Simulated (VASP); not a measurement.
# BP (an interface model) in VASP: single point with PBE

Aim: the single point of BP (an interface model) with PBE.

All numbers are computed with VASP 6.6.1; they aren't measurements. Logs are shortened: lines on timing, memory, paths and dates and some standing lists are left out, and cuts for length are marked.

### 1 The cell of the first run

The cell holds layers of an interface, 24 atoms: a = 3.216 Å, b = 7.878 Å, c = 11.149 Å, α = 90.00°, β = 90.00°, γ = 90.00°.

### 2 Single point, PBE

Input file INCAR:

```
SYSTEM = BP
ALGO = Normal
EDIFF = 1E-7
ENCUT = 520
GGA = PE
ISIF = 2
ISMEAR = 0
LASPH = .True.
LCHARG = .True.
LELF = .True.
LREAL = Auto
LVHAR = .True.
LWAVE = .False.
NBANDS = 66
NELM = 60
PREC = Accurate
SIGMA = 0.05
```

Input file KPOINTS:

```
k-points
0
Gamma
  8 4 3
  0 0 0
```

Input file POSCAR:

```
BP
1.0
    3.2161365011      0.0000000000      0.0000000000
    0.0000000000      7.8778933708      0.0000000000
    0.0000000000      0.0000000000     11.1485565198
B P
12 12
Direct
    0.0000000000      0.0115331082     -0.0077238952
    0.0000000000      0.3391711849      0.3297338510
    0.0000000000      0.6691013287      0.1716768311
    0.5000000000      0.0026944794      0.2458651296
    0.5000000000      0.3406748830      0.0753515346
    0.5000000000      0.6791339357      0.4264797712
    0.5000000000      0.7475653379      0.7449898356
    0.5000000000      0.0774954817      0.5869328156
    0.5000000000      0.4051335584      0.9243905619
    1.0000000000      0.7375327310      0.4901868954
    0.0000000000      0.0759917836      0.8413151320
    0.0000000000      0.4139721872      0.6708015371
    0.5000000000      0.7523684115      0.2561661888
    0.5000000000      0.0899413845      0.0792926191
    0.5000000000      0.4312883318      0.4074323316
    1.0000000000      0.7659473000      0.0112576169
    0.0000000000      0.0908108941      0.3251249705
    0.0000000000      0.4193980159      0.1613209052
    1.0000000000     -0.0146216651      0.5092343351
    0.0000000000      0.3267252822      0.8373740475
    0.0000000000      0.6642982552      0.6605004779
    0.5000000000     -0.0027313493      0.7553457615
    0.5000000000      0.3258557725      0.5915416961
    0.5000000000      0.6507193666      0.9054090498
```

Potentials or basis: VASP PAW PBE potentials, release 64 (B, P).

Started as:

```bash
cat potpaw_PBE.64/B/POTCAR potpaw_PBE.64/P/POTCAR > POTCAR
mpirun -np 1 vasp_std > vasp.out
```

OUTCAR:

```text
SYSTEM = BP
   EDIFF = 1E-7
   ENCUT = 520
   GGA = PE
   ISIF = 2
   ISMEAR = 0
   LASPH = .True.
   LREAL = Auto
   NELM = 60
   PREC = Accurate

 ion  position               nearest neighbor table
   1  0.000  0.012  0.992-  11 1.76  16 1.95  14 1.98  14 1.98
   2  0.000  0.339  0.330-  17 1.96  15 1.97  15 1.97  18 1.98
   3  0.000  0.669  0.172-  16 1.94  18 1.97  13 1.98  13 1.98
   4  0.500  0.003  0.246-  17 1.96  17 1.96  13 1.98  14 1.98
   5  0.500  0.341  0.075-   9 1.76  18 1.97  18 1.97  14 1.98
   6  0.500  0.679  0.426-  10 1.82  10 1.82  15 1.96  13 1.98
[... 16 lines left out ...]
  23  0.500  0.326  0.592-   8 1.96  12 1.96  12 1.96  15 2.21
  24  0.500  0.651  0.905-   7 1.94   9 1.95  16 2.19  16 2.19

  LATTYP: Found a simple orthorhombic cell.
 ALAT       =     3.2161365011
 B/A-ratio  =     2.4494897428
 C/A-ratio  =     3.4664438266

  Lattice vectors:

 A1 = (   3.2161365011,   0.0000000000,   0.0000000000)
 A2 = (   0.0000000000,   7.8778933708,   0.0000000000)
 A3 = (   0.0000000000,   0.0000000000,  11.1485565198)

Analysis of symmetry for initial positions (statically):
=====================================================================
 Subroutine PRICEL returns:
 Original cell was already a primitive cell.

 Routine SETGRP: Setting up the symmetry group for a
 simple orthorhombic supercell.

 Subroutine GETGRP returns: Found  4 space group operations
 (whereof  2 operations were pure point group operations)
 out of a pool of  8 trial point group operations.

The static configuration has the point symmetry C_1h.
 The point group associated with its full space group is C_2h.

Analysis of symmetry for dynamics (positions and initial velocities):
=====================================================================
 Subroutine PRICEL returns:
 Original cell was already a primitive cell.

 Routine SETGRP: Setting up the symmetry group for a
 simple orthorhombic supercell.

 Subroutine GETGRP returns: Found  4 space group operations
 (whereof  2 operations were pure point group operations)
 out of a pool of  8 trial point group operations.

The dynamic configuration has the point symmetry C_1h.
 The point group associated with its full space group is C_2h.

 Subroutine INISYM returns: Found  4 space group operations
 (whereof  2 operations are pure point group operations),
 and found     1 'primitive' translations

----------------------------------------------------------------------------------------

                                     Primitive cell

  volume of cell :     282.4641

  direct lattice vectors                    reciprocal lattice vectors
     3.216136501  0.000000000  0.000000000     0.310932076  0.000000000  0.000000000
     0.000000000  7.877893371  0.000000000     0.000000000  0.126937489  0.000000000
     0.000000000  0.000000000 11.148556520     0.000000000  0.000000000  0.089697711

  length of vectors
     3.216136501  7.877893371 11.148556520     0.310932076  0.126937489  0.089697711

  position of ions in fractional coordinates (direct lattice)
     0.000000000  0.011533108  0.992276105
     0.000000000  0.339171185  0.329733851
     0.000000000  0.669101329  0.171676831
     0.500000000  0.002694479  0.245865130
     0.500000000  0.340674883  0.075351535
     0.500000000  0.679133936  0.426479771
[... 16 lines left out ...]
     0.500000000  0.325855772  0.591541696
     0.500000000  0.650719367  0.905409050

  ion indices of the primitive-cell ions
   primitive index   ion index
                 1           1
                 2           2
                 3           3
                 4           4
                 5           5
                 6           6
[... 16 lines left out ...]
                23          23
                24          24

----------------------------------------------------------------------------------------

 KPOINTS: k-points

Automatic generation of k-mesh.
 Grid dimensions read from file:
 generate k-points for:    8    4    3

 Generating k-lattice:

  Cartesian coordinates                     Fractional coordinates (reciprocal lattice)
     0.038866510  0.000000000  0.000000000     0.125000000  0.000000000  0.000000000
     0.000000000  0.031734372  0.000000000     0.000000000  0.250000000  0.000000000
     0.000000000  0.000000000  0.029899237     0.000000000  0.000000000  0.333333333

  Length of vectors
     0.038866510  0.031734372  0.029899237

  Shift w.r.t. Gamma in fractional coordinates (k-lattice)
     0.000000000  0.000000000  0.000000000

 Subroutine IBZKPT returns following result:
 ===========================================

 Found     35 irreducible k-points:

 Following reciprocal coordinates:
            Coordinates               Weight
  0.000000  0.000000  0.000000      1.000000
  0.125000  0.000000  0.000000      2.000000
  0.250000  0.000000  0.000000      2.000000
  0.375000  0.000000  0.000000      2.000000
  0.500000  0.000000  0.000000      1.000000
  0.000000  0.250000  0.000000      2.000000
[... 16 lines left out ...]
  0.125000  0.250000  0.333333      4.000000
 -0.125000  0.250000 -0.333333      4.000000
 [... further k-points ...]
   k-points           NKPTS =     35   k-points in BZ     NKDIM =     35   number of bands    NBANDS=     66
   number of dos      NEDOS =    301   number of ions     NIONS =     24
   total plane-waves  NPLWV = 120960
   dimension x,y,z NGX =    24 NGY =   60 NGZ =   84
   dimension x,y,z NGXF=    48 NGYF=  120 NGZF=  168
   ions per type =              12  12
   NGX,Y,Z   is equivalent  to a cutoff of  12.41, 12.66, 12.53 a.u.
   NGXF,Y,Z  is equivalent  to a cutoff of  24.81, 25.32, 25.05 a.u.
 SYSTEM =  BP
   PREC   = accura    normal or accurate (medium, high low for compatibility)
   ISTART =      0    job   : 0-new  1-cont  2-samecut
   ICHARG =      2    charge: 1-file 2-atom 10-const
   ISPIN  =      1    spin polarized calculation?
   LNONCOLLINEAR =      F non collinear calculations
   LSORBIT =      F    spin-orbit coupling
   LASPH  =      T    aspherical Exc in radial PAW
   ENCUT  =  520.0 eV  38.22 Ry    6.18 a.u.   5.98 14.65 20.73*2*pi/ulx,y,z
   NELM   =     60;   NELMIN=  2; NELMDL= -5     # of ELM steps
   EDIFF  = 0.1E-06   stopping-criterion for ELM
   LREAL  =      T    real-space projection
   EDIFFG = 0.1E-05   stopping-criterion for IOM
   NSW    =      0    number of steps for IOM
   IBRION =     -1    ionic relax: 0-MD 1-quasi-New 2-CG
   NFREE  =      0    steps in history (QN), initial steepest desc. (CG)
   ISIF   =      2    stress and relaxation
   ISYM   =      2    0-nonsym 1-usesym 2-fastsym
   POTIM  = 0.5000    time-step for ionic-motion
   TEBEG  =    0.0;   TEEND  =   0.0 temperature during run
   PSTRESS=    0.0 pullay stress
   NELECT =      96.0000    total number of electrons
   NUPDOWN=      -1.0000    fix difference up-down
   EMIN   =  10.00;   EMAX   =-10.00  energy-range for DOS
   EFERMI =   0.00;   METHOD = LEGACY
   ISMEAR =     0;   SIGMA  =   0.05  broadening in eV -4-tet -1-fermi 0-gaus
   EFERMI_NEDOS =   21; number of points for ismear=-14 and -15
   IALGO  =     38    algorithm
   IMIX   =      4    mixing-type and parameters
     AMIX     =   0.40;   BMIX     =  1.00
     AMIX_MAG =   1.60;   BMIX_MAG =  1.00
  volume/ion in A,a.u.               =      11.77        79.42
  Fermi-wavevector in a.u.,A,eV,Ry     =   1.142468  2.158952 17.758785  1.305234
  Thomas-Fermi vector in A             =   2.279166
   LORBIT       =      0    0 simple, 1 ext, 2 COOP (PROOUT), +10 PAW based schemes
   GGA     = PE    functional components
   LHFCALC =     F    Hartree Fock is set to
   AEXX    =    0.0000 exact exchange contribution
   IVDW    =     0    specifies the selected vdW correction
   LEPSILON=     F    determine dielectric tensor
   LRPA    =     F    only Hartree local field effects (RPA)
 non-spin polarized calculation
 Gauss-broadening in eV      SIGMA  =   0.05
  energy-cutoff  :      520.00
  volume of cell :      282.46
 maximum number of plane-waves:      7664
   NGX = 11   NGY = 29   NGZ = 41

 number of electron      95.9999992 magnetization

 Free energy of the ion-electron system (eV)
  ---------------------------------------------------
  ext. energy  EPLUGINS =         0.00000000
  ---------------------------------------------------
  free energy    TOTEN  =      -152.30213729 eV

  energy without entropy =     -152.30213729  energy(sigma->0) =     -152.30213729

 E-fermi :   7.9357     XC(G=0): -10.8902

 val. band max:        7.6599946359   @ k =   0.0000   0.0000   0.0000
 cond. band min:       8.2624679871   @ k =   0.5000   0.0000   0.0000
 fundamental gap:      0.6024733511
 Fermi energy:         7.9357219281

 k-point     1 :       0.0000    0.0000    0.0000
  band No.  band energies     occupation
      1      -8.4669      2.00000
      2      -7.6658      2.00000
      3      -7.1384      2.00000
      4      -6.3597      2.00000
      5      -6.1211      2.00000
      6      -5.4729      2.00000
[... 52 lines left out ...]
     59      10.8599      0.00000
     60      11.1297      0.00000

 k-point     2 :       0.1250    0.0000    0.0000
  band No.  band energies     occupation
      1      -8.2741      2.00000
      2      -7.4851      2.00000
      3      -6.9574      2.00000
      4      -6.1926      2.00000
      5      -5.9433      2.00000
      6      -5.3021      2.00000
[... 52 lines left out ...]
     59      11.4378      0.00000
     60      11.5756      0.00000

 k-point     3 :       0.2500    0.0000    0.0000
  band No.  band energies     occupation
      1      -7.7025      2.00000
      2      -6.9564      2.00000
      3      -6.4266      2.00000
      4      -5.7211      2.00000
      5      -5.4264      2.00000
      6      -4.8142      2.00000
[... 1312 lines left out ...]
     59      11.3312      0.00000
     60      11.3509      0.00000

 k-point    24 :      -0.1250    0.2500   -0.3333
  band No.  band energies     occupation
      1      -8.1774      2.00000
      2      -7.5805      2.00000
      3      -6.8964      2.00000
      4      -6.4544      2.00000
      5      -6.0247      2.00000
      6      -5.4408      2.00000
[... 52 lines left out ...]
     59      11.5131      0.00000
     60      11.5546      0.00000

 [... further k-points ...]

 [bands above 60 left out]

------------------------ aborting loop because EDIFF is reached ----------------------------------------

  FORCE on cell =-STRESS in cart. coord.  units (eV):
  Direction    XX          YY          ZZ          XY          YZ          ZX
  --------------------------------------------------------------------------------------
  -------------------------------------------------------------------------------------
  Total        0.4198057      0.2139707     -0.3143867      0.0000000      0.2099641      0.0000000
  in kB        2.3811993      1.2136730     -1.7832472      0.0000000      1.1909467      0.0000000
  external PRESSURE =       0.6038750 kB  Pullay stress =       0.0000000 kB

 VOLUME and BASIS-vectors are now :
 -----------------------------------------------------------------------------
  energy-cutoff  :      520.00
  volume of cell :      282.46
      direct lattice vectors                 reciprocal lattice vectors
     3.216136501  0.000000000  0.000000000     0.310932076  0.000000000  0.000000000
     0.000000000  7.877893371  0.000000000     0.000000000  0.126937489  0.000000000
     0.000000000  0.000000000 11.148556520     0.000000000  0.000000000  0.089697711

 POSITION                                       TOTAL-FORCE (eV/Angst)
 -----------------------------------------------------------------------------------
      0.00000      0.09086     11.06245         0.000000      0.018994      0.001936
      0.00000      2.67195      3.67606         0.000000      0.003374      0.002767
      0.00000      5.27111      1.91395         0.000000     -0.014309      0.007930
      1.60807      0.02123      2.74104         0.000000      0.006458     -0.003925
      1.60807      2.68380      0.84006         0.000000      0.001787      0.003558
      1.60807      5.35014      4.75463         0.000000      0.004237     -0.001308
[... 16 lines left out ...]
      1.60807      2.56706      6.59484         0.000000      0.008878     -0.034881
      1.60807      5.12630     10.09400         0.000000      0.024436      0.032965
 -----------------------------------------------------------------------------------
    total drift:                                0.000000     -0.000001      0.000001

  FREE ENERGIE OF THE ION-ELECTRON SYSTEM (eV)
  ---------------------------------------------------
  free  energy   TOTEN  =      -152.3021372879 eV

  energy  without entropy=     -152.3021372879  energy(sigma->0) =     -152.30213729
```

It took 25 min on 1 thread of Intel Xeon Platinum 8259CL at 2.50GHz (Skylake/Cascade Lake), shared host; peak memory 0.57 GiB.

What came out:

* Free energy: -152.3021 eV
* Pressure: 0.1 GPa
* Largest force: 0.041 eV/Å
* Band gap on the k mesh: 0.60 eV (least direct gap 0.72 eV)

Forces in eV/Å, atoms in the order of the input:
```
B    0.000  0.019  0.002
B    0.000  0.003  0.003
B    0.000 -0.014  0.008
B    0.000  0.006 -0.004
B    0.000  0.002  0.004
B    0.000  0.004 -0.001
B    0.000  0.014 -0.008
B    0.000 -0.003 -0.003
B    0.000 -0.019 -0.002
B    0.000 -0.004  0.001
B    0.000 -0.002 -0.004
B    0.000 -0.006  0.004
P    0.000  0.002 -0.007
P    0.000 -0.009 -0.010
P    0.000 -0.027  0.020
P    0.000 -0.024 -0.033
P    0.000 -0.009  0.035
P    0.000 -0.004  0.003
P    0.000  0.027 -0.020
P    0.000  0.009  0.010
P    0.000 -0.002  0.007
P    0.000  0.004 -0.003
P    0.000  0.009 -0.035
P    0.000  0.024  0.033
```

Stress tensor (GPa, compression positive):
```
 0.24  0.00  0.00
 0.00  0.12  0.12
 0.00  0.12 -0.18
```

Caveat: semilocal functionals underestimate gaps, and a narrow one can read as zero.
